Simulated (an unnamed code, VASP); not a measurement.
**Two plane-wave programs on Yb**

```
Yb
1.0
     0.00000    2.60966    2.60966
     2.60966    0.00000    2.60966
     2.60966    2.60966    0.00000
Yb
1
Direct
  0.00000 0.00000 0.00000
```

Alike in both runs: task single point; functional r2SCAN; k mesh 10 × 10 × 10; occupations methfessel-paxton of order 1, width 0.2 eV; no spin polarisation.

|  | VASP | unnamed code |
| --- | --- | --- |
| version | VASP 6.6.1 | unnamed code |
| potentials or method | VASP PAW PBE potentials, release 64 (Yb) | plane waves (500 eV) with PAW, scalar-relativistic |
| plane-wave cutoff (eV) | 520 | 500 |
| valence electrons in the cell | 24 | 24 |

VASP gave:

```
pressure (GPa) : -0.9
```

Q: What did the unnamed code give for the same quantities?

A: Pressure (GPa): -0.6.

VASP's potentials were made for PBE, not for r2SCAN.

Neither program's run includes spin-orbit coupling.

Cost of the runs:

- unnamed code: 3.4 s of wall time on 2 threads of an Arm Neoverse V2, started by `dft run input.yaml --threads 2 --pin off --max-ram 5120MiB --backend cpu --events-out ev --progress --plain --runs-dir out`.

Each time is that of a single run on a host shared with other jobs, which can slow it. A run may also have computed things that aren't shown. The unnamed code was a development build. These times show the scale of the cost.
